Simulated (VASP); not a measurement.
Write the native input for VASP 6.6.1 that does the following.

- Task: electric field gradients
- Functional: PBE
- Potentials or basis: VASP PAW PBE potentials, release 64 (Mn_pv, As)
- Cutoff: 520 eV
- k mesh: 11 × 11 × 7
- Occupations: fermi-dirac, width 0.05 eV
- Spin: collinear spin, ferromagnetic start
- Starting moments: [4.0, 4.0, 0.0, 0.0] μB
- Dipole correction: no
- Further INCAR settings: ALGO = Normal; EDIFF = 1e-08; NBANDS = 30

The structure of MnAs lies in POSCAR:

```
MnAs
1.0
    3.7099981605      0.0000000000      0.0000000000
   -1.8549990803      3.2129526550      0.0000000000
    0.0000000000      0.0000000000      5.6910000000
Mn As
2 2
Direct
    0.0000000000      0.0000000000      0.0000000000
    0.0000000000      0.0000000000      0.5000000000
    0.3333333333      0.6666666667      0.2500000000
    0.6666666667      0.3333333333      0.7500000000
```

One way to write it, as run:

INCAR

```
SYSTEM = MnAs
PREC     = Accurate       ! precision mode
ENCUT    = 520            ! plane-wave cutoff, eV
EDIFF    = 1E-8           ! SCF threshold, eV
ISMEAR   = -1             ! smearing method
SIGMA    = 0.05           ! smearing width, eV
LREAL    = .False.        ! projectors in reciprocal space
LASPH    = .True.         ! aspherical terms in the spheres
NELM     = 150            ! most SCF steps
ALGO     = Normal         ! electronic algorithm
ISIF     = 2              ! what is computed and relaxed
LWAVE    = .False.        ! write WAVECAR
LCHARG   = .False.        ! write CHGCAR
ISPIN    = 2              ! spin polarisation
MAGMOM   = 4 4 0 0        ! initial moments
LORBIT   = 11             ! projections on sites
LMAXMIX  = 4              ! l up to which the mixer works
GGA      = PE             ! functional
LEFG     = .True.       
NBANDS   = 30             ! bands
```

KPOINTS

```
Automatic mesh
0
Gamma
  11 11 7
  0 0 0
```

Potentials or basis: VASP PAW PBE potentials, release 64 (Mn_pv, As).

Launch:

```console
$ cat potpaw_PBE.64/Mn_pv/POTCAR potpaw_PBE.64/As/POTCAR > POTCAR
$ mpirun -np 1 vasp_std > vasp.out
```

It gave:

```json
{"Pressure": "-3.5 GPa", "Net moment": "6.24 μB per cell", "Site moments": "Mn +3.19; As -0.13 μB", "Largest electric field gradient by atom": "Mn -38.0; As +13.0 V/Å²", "Valence electrons inside the program's atomic spheres": "Mn 11.58; As 2.79"}
```

Caveat: the cell stands under tension; without QUAD_EFG the Cq values of the log hold for a quadrupole moment of 1 mb, not for the nuclei; the run started ferromagnetic, and an antiferromagnetic order may lie lower in energy.

Wall time 5.5 min on 1 thread of Intel(R) Xeon(R) Processor (Emerald Rapids), with other jobs on the host, peak memory 0.32 GiB.
